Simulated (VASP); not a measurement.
# Bi (Fm-3m) in VASP: a series of runs

Runs on Bi. Level: PBE. Tasks: electric field gradients.

Program: VASP 6.6.1. These are calculated values, not measurements. Logs are shortened: lines on timing, memory, paths and dates and some standing lists are left out, and cuts for length are marked.

**1. The cell of the first run**

It takes space group Fm-3m (No. 225, cubic). The conventional cell has a = 4.944 Å, b = 4.944 Å, c = 4.944 Å, α = 90.00°, β = 90.00°, γ = 90.00°. Within 4.6 Å of Bi (site symmetry m-3m) lie 12 Bi at 3.50 Å.

This isn't the form of Bi at room conditions, which is rhombohedral.

**2. Electric field gradients, PBE (30.21 Å³/atom)**

INCAR reads:

```
PREC = Accurate
ENCUT = 400
EDIFF = 1E-8
ISMEAR = -1
SIGMA = 0.05
LREAL = F
LASPH = T
NELM = 120
ALGO = Normal
ISIF = 2
LWAVE = F
LCHARG = F
GGA = PE
LEFG = T
NBANDS = 14
GGA_COMPAT = F
```

KPOINTS reads:

```
regular mesh
0
Gamma
  16 16 16
```

POSCAR reads:

```
Bi
1.0
    0.0000000000      2.4720203478      2.4720203478
    2.4720203478      0.0000000000      2.4720203478
    2.4720203478      2.4720203478      0.0000000000
Bi
1
Direct
    0.0000000000      0.0000000000      0.0000000000
```

Potentials or basis: VASP PAW PBE potentials, release 64 (Bi_d).

On the command line:

```sh
$ cat potpaw_PBE.64/Bi_d/POTCAR > POTCAR
$ mpirun -np 1 vasp_std > vasp.out
```

OUTCAR:

```text
PREC = Accurate
   ENCUT = 400
   EDIFF = 1E-8
   ISMEAR = -1
   LREAL = F
   LASPH = T
   NELM = 120
   ISIF = 2
   GGA = PE

 ion  position               nearest neighbor table
   1  0.000  0.000  0.000-

  LATTYP: Found a face centered cubic cell.
 ALAT       =     4.9440406956

  Lattice vectors:

 A1 = (   0.0000000000,   2.4720203478,   2.4720203478)
 A2 = (   2.4720203478,   0.0000000000,   2.4720203478)
 A3 = (   2.4720203478,   2.4720203478,   0.0000000000)

Analysis of symmetry for initial positions (statically):
=====================================================================
 Subroutine PRICEL returns:
 Original cell was already a primitive cell.

 Routine SETGRP: Setting up the symmetry group for a
 face centered cubic supercell.

 Subroutine GETGRP returns: Found 48 space group operations
 (whereof 48 operations were pure point group operations)
 out of a pool of 48 trial point group operations.

The static configuration has the point symmetry O_h .

Analysis of symmetry for dynamics (positions and initial velocities):
=====================================================================
 Subroutine PRICEL returns:
 Original cell was already a primitive cell.

 Routine SETGRP: Setting up the symmetry group for a
 face centered cubic supercell.

 Subroutine GETGRP returns: Found 48 space group operations
 (whereof 48 operations were pure point group operations)
 out of a pool of 48 trial point group operations.

The dynamic configuration has the point symmetry O_h .

 Subroutine INISYM returns: Found 48 space group operations
 (whereof 48 operations are pure point group operations),
 and found     1 'primitive' translations

----------------------------------------------------------------------------------------

                                     Primitive cell

  volume of cell :      30.2125

  direct lattice vectors                    reciprocal lattice vectors
     0.000000000  2.472020348  2.472020348    -0.202263707  0.202263707  0.202263707
     2.472020348  0.000000000  2.472020348     0.202263707 -0.202263707  0.202263707
     2.472020348  2.472020348  0.000000000     0.202263707  0.202263707 -0.202263707

  length of vectors
     3.495964702  3.495964702  3.495964702     0.350331018  0.350331018  0.350331018
[... 119 lines left out ...]
  ---------------------------------------------------
  ext. energy  EPLUGINS =         0.00000000
  ---------------------------------------------------
  free energy    TOTEN  =        -3.69187338 eV

  energy without entropy =       -3.68418036  energy(sigma->0) =       -3.68802687

 E-fermi :   8.4034     XC(G=0): -10.4382

 val. band max:        8.3973601979   @ k =  -0.4375   0.5000   0.0625
 cond. band min:       8.4047783399   @ k =   0.2500   0.2500   0.0000
 fundamental gap:      0.0074181420
 Fermi energy:         8.4033865456

 k-point     1 :       0.0000    0.0000    0.0000
  band No.  band energies     occupation
      1     -14.7453      2.00000
      2     -14.7453      2.00000
      3     -14.7453      2.00000
      4     -14.6674      2.00000
      5     -14.6674      2.00000
      6      -5.4386      2.00000
      7      13.5244      0.00000
      8      13.5244      0.00000
      9      13.5244      0.00000
     10      17.4208      0.00000
     11      17.5729      0.00000
     12      19.3378      0.00000
     13      19.3378      0.00000
     14      19.3378      0.00000
[... 377 lines left out ...]
      1     -14.7456      2.00000
      2     -14.7379      2.00000
      3     -14.7338      2.00000
      4     -14.6706      2.00000
      5     -14.6639      2.00000
      6      -5.2524      2.00000
      7      11.8254      0.00000
      8      12.7488      0.00000
      9      13.5558      0.00000
     10      16.9513      0.00000
     11      18.3933      0.00000
     12      19.4408      0.00000
     13      20.3409      0.00000
     14      20.9260      0.00000

 [... further k-points ...]
[... 5 lines left out ...]
  --------------------------------------------------------------------------------------
  -------------------------------------------------------------------------------------
  Total        0.5322648      0.5322648      0.5322648      0.0000000     -0.0000000      0.0000000
  in kB       28.2261863     28.2261863     28.2261863      0.0000000     -0.0000000      0.0000000
  external PRESSURE =      28.2261863 kB  Pullay stress =       0.0000000 kB

 VOLUME and BASIS-vectors are now :
 -----------------------------------------------------------------------------
  energy-cutoff  :      400.00
  volume of cell :       30.21
      direct lattice vectors                 reciprocal lattice vectors
     0.000000000  2.472020348  2.472020348    -0.202263707  0.202263707  0.202263707
     2.472020348  0.000000000  2.472020348     0.202263707 -0.202263707  0.202263707
     2.472020348  2.472020348  0.000000000     0.202263707  0.202263707 -0.202263707

 POSITION                                       TOTAL-FORCE (eV/Angst)
 -----------------------------------------------------------------------------------
      0.00000      0.00000      0.00000         0.000000     -0.000000     -0.000000
 -----------------------------------------------------------------------------------
    total drift:                               -0.000000     -0.000000      0.000000

  FREE ENERGIE OF THE ION-ELECTRON SYSTEM (eV)
  ---------------------------------------------------
  free  energy   TOTEN  =        -3.6918733800 eV

  energy  without entropy=       -3.6841803610  energy(sigma->0) =       -3.68802687

 Electric field gradients (V/A^2)
---------------------------------------------------------------------
 ion       V_xx      V_yy      V_zz      V_xy      V_xz      V_yz
---------------------------------------------------------------------
   1      -0.000     0.000     0.000     0.001     0.001     0.001
---------------------------------------------------------------------

 Electric field gradients after diagonalization (V/A^2)
 (convention: |V_zz| > |V_xx| > |V_yy|)
----------------------------------------------------------------------
 ion       V_xx      V_yy      V_zz     asymmetry (V_yy - V_xx)/ V_zz
----------------------------------------------------------------------
   1      -0.001    -0.001     0.003       0.000
----------------------------------------------------------------------

           NMR quadrupolar parameters

 Cq : quadrupolar parameter    Cq=e*Q*V_zz/h
 eta: asymmetry parameters     (V_yy - V_xx)/ V_zz
 Q  : nuclear electric quadrupole moment in mb (millibarn)
----------------------------------------------------------------------
 ion       Cq(MHz)       eta       Q (mb)
----------------------------------------------------------------------
   1       0.000       0.000       1.000
----------------------------------------------------------------------
```

Run time: 42 s. Hardware: 1 thread of AMD EPYC 7R43 (Zen 3), shared host; peak memory 0.12 GiB.

What came out:

```
Free energy                             : -3.6919 eV
Pressure                                : 2.8 GPa
Band gap on the k mesh                  : zero (an odd number of electrons rules out a gap without spin polarisation)
Largest electric field gradient by atom : zero within the noise of the run
```

Caveat: spin-orbit coupling is left out, which moves the levels of the heavy elements.

**3. Electric field gradients, PBE (33.39 Å³/atom)**

This run uses another cell than the first one, of 33.39 Å³/atom.

INCAR reads:

```
PREC = Accurate
ENCUT = 400
EDIFF = 1E-8
ISMEAR = -1
SIGMA = 0.05
LREAL = False
LASPH = True
NELM = 120
ALGO = Normal
ISIF = 2
LWAVE = False
LCHARG = False
GGA = PE
LEFG = True
NBANDS = 14
GGA_COMPAT = False
```

KPOINTS is that of step 2.

POSCAR reads:

```
Bi
1.0
    0.0000000000      2.5558808605      2.5558808605
    2.5558808605      0.0000000000      2.5558808605
    2.5558808605      2.5558808605      0.0000000000
Bi
1
Direct
    0.0000000000      0.0000000000      0.0000000000
```

Potentials or basis: VASP PAW PBE potentials, release 64 (Bi_d).

On the command line:

```sh
$ cat potpaw_PBE.64/Bi_d/POTCAR > POTCAR
$ mpirun -np 1 vasp_std > vasp.out
```

OUTCAR:

```text
PREC = Accurate
   ENCUT = 400
   EDIFF = 1E-8
   ISMEAR = -1
   LREAL = False
   LASPH = True
   NELM = 120
   ISIF = 2
   GGA = PE

 ion  position               nearest neighbor table
   1  0.000  0.000  0.000-

  LATTYP: Found a face centered cubic cell.
 ALAT       =     5.1117617210

  Lattice vectors:

 A1 = (   0.0000000000,   2.5558808605,   2.5558808605)
 A2 = (   2.5558808605,   0.0000000000,   2.5558808605)
[... 613 lines left out ...]
    total drift:                               -0.000000     -0.000000      0.000000

  FREE ENERGIE OF THE ION-ELECTRON SYSTEM (eV)
  ---------------------------------------------------
  free  energy   TOTEN  =        -3.6942162712 eV

  energy  without entropy=       -3.6869566749  energy(sigma->0) =       -3.69058647

 Electric field gradients (V/A^2)
---------------------------------------------------------------------
 ion       V_xx      V_yy      V_zz      V_xy      V_xz      V_yz
---------------------------------------------------------------------
   1      -0.000    -0.000     0.000     0.001     0.001     0.001
---------------------------------------------------------------------

 Electric field gradients after diagonalization (V/A^2)
 (convention: |V_zz| > |V_xx| > |V_yy|)
----------------------------------------------------------------------
 ion       V_xx      V_yy      V_zz     asymmetry (V_yy - V_xx)/ V_zz
----------------------------------------------------------------------
   1      -0.001    -0.001     0.003       0.000
----------------------------------------------------------------------

           NMR quadrupolar parameters

 Cq : quadrupolar parameter    Cq=e*Q*V_zz/h
 eta: asymmetry parameters     (V_yy - V_xx)/ V_zz
 Q  : nuclear electric quadrupole moment in mb (millibarn)
----------------------------------------------------------------------
 ion       Cq(MHz)       eta       Q (mb)
----------------------------------------------------------------------
   1       0.000       0.000       1.000
----------------------------------------------------------------------
```

OSZICAR:

```text
N       E                     dE             d eps       ncg     rms          rms(c)
DAV:   1     0.106166062191E+03    0.10617E+03   -0.66286E+03  4136   0.101E+03
DAV:   2     0.242153894758E+01   -0.10374E+03   -0.10083E+03  4414   0.305E+02
DAV:   3    -0.355583414268E+01   -0.59774E+01   -0.59612E+01  5134   0.749E+01
DAV:   4    -0.369165010669E+01   -0.13582E+00   -0.13579E+00  5072   0.122E+01
DAV:   5    -0.369752870256E+01   -0.58786E-02   -0.58784E-02  5888   0.225E+00    0.461E-01
DAV:   6    -0.369421711531E+01    0.33116E-02   -0.80987E-03  5348   0.118E+00    0.289E-01
DAV:   7    -0.369414515042E+01    0.71965E-04   -0.60282E-03  5338   0.983E-01    0.843E-02
DAV:   8    -0.369421410866E+01   -0.68958E-04   -0.62423E-04  5288   0.372E-01    0.136E-02
DAV:   9    -0.369421525196E+01   -0.11433E-05   -0.14626E-05  5464   0.533E-02    0.598E-03
DAV:  10    -0.369421619889E+01   -0.94693E-06   -0.23040E-06  4996   0.146E-02    0.727E-04
DAV:  11    -0.369421628569E+01   -0.86797E-07   -0.14836E-07  5404   0.492E-03    0.195E-04
DAV:  12    -0.369421625670E+01    0.28996E-07   -0.84099E-09  3698   0.124E-03    0.886E-05
DAV:  13    -0.369421627143E+01   -0.14737E-07   -0.30151E-09  3344   0.842E-04    0.285E-05
DAV:  14    -0.369421627122E+01    0.21168E-09   -0.49080E-10  3188   0.303E-04
   1 F= -.36942163E+01 E0= -.36905865E+01  d E =-.725960E-02
```

Run time: 42 s. Hardware: 1 thread of AMD EPYC 7R43 (Zen 3), shared host; peak memory 0.13 GiB.

What came out:

| Item | Value |
| --- | --- |
| Free energy | -3.6942 eV |
| Pressure | -2.4 GPa |
| Band gap on the k mesh | zero (an odd number of electrons rules out a gap without spin polarisation) |
| Largest electric field gradient by atom | zero within the noise of the run |

Caveat: spin-orbit coupling is left out, which moves the levels of the heavy elements.
